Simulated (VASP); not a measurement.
Runs of VASP 6.6.1 on InP. It takes space group F-43m (No. 216, cubic). The conventional cell has a = 5.908 Å, b = 5.908 Å, c = 5.908 Å, α = 90.00°, β = 90.00°, γ = 90.00°. Within 3.4 Å of In (site symmetry -43m) lie 4 P at 2.56 Å. P (site symmetry -43m) has 4 In at 2.56 Å within 3.4 Å. 

```csv
task,level,potentials or basis,k mesh,cutoff (eV),GW scheme,GW iterations,cutoff of the response function,frequency points,empty bands,gap on the mesh (eV),pressure (GPa)
single point,PBEsol,"VASP PAW PBE potentials, release 64 (In_d, P)",2 × 2 × 2,500,-,-,-,-,-,0.37,2.9
single point,PBEsol,"VASP PAW PBE potentials, release 64 (In_d, P)",4 × 4 × 4,500,-,-,-,-,-,0.47,-0.8
single point,r2SCAN,"VASP PAW PBE potentials, release 64 (In_d, P)",4 × 4 × 4,550,-,-,-,-,-,(b),(a)
single point,PBE,"VASP PAW PBE potentials, release 64 (In_d, P)",8 × 8 × 8,500,-,-,-,-,-,0.58,1.6
```

Alike in all rows: no spin polarisation; cell as given; smearing gaussian 0.01 eV.

**Question.** Fill in the values left out.

**Answer.** (a) 0.1; (b) 1.02.

Caveats: some runs use coarse meshes; spin-orbit coupling is left out, which moves the levels of the heavy elements; the PAW data sets were made with another functional, which shifts forces and pressure a little (some runs).

A k mesh can miss the band edges, and the runs leave out spin-orbit coupling on In.

Wall time of the runs with 2 atoms in the input: PBEsol single point (2 runs), 11 to 14 s each; PBE single point, 40 s; r2SCAN single point, 54 s. They ran on one MPI rank of Intel Xeon 8259CL. Launch command: `mpirun -np 1 vasp_std > vasp.out`. Each time covers all that its run computed. The hosts were shared with other jobs.
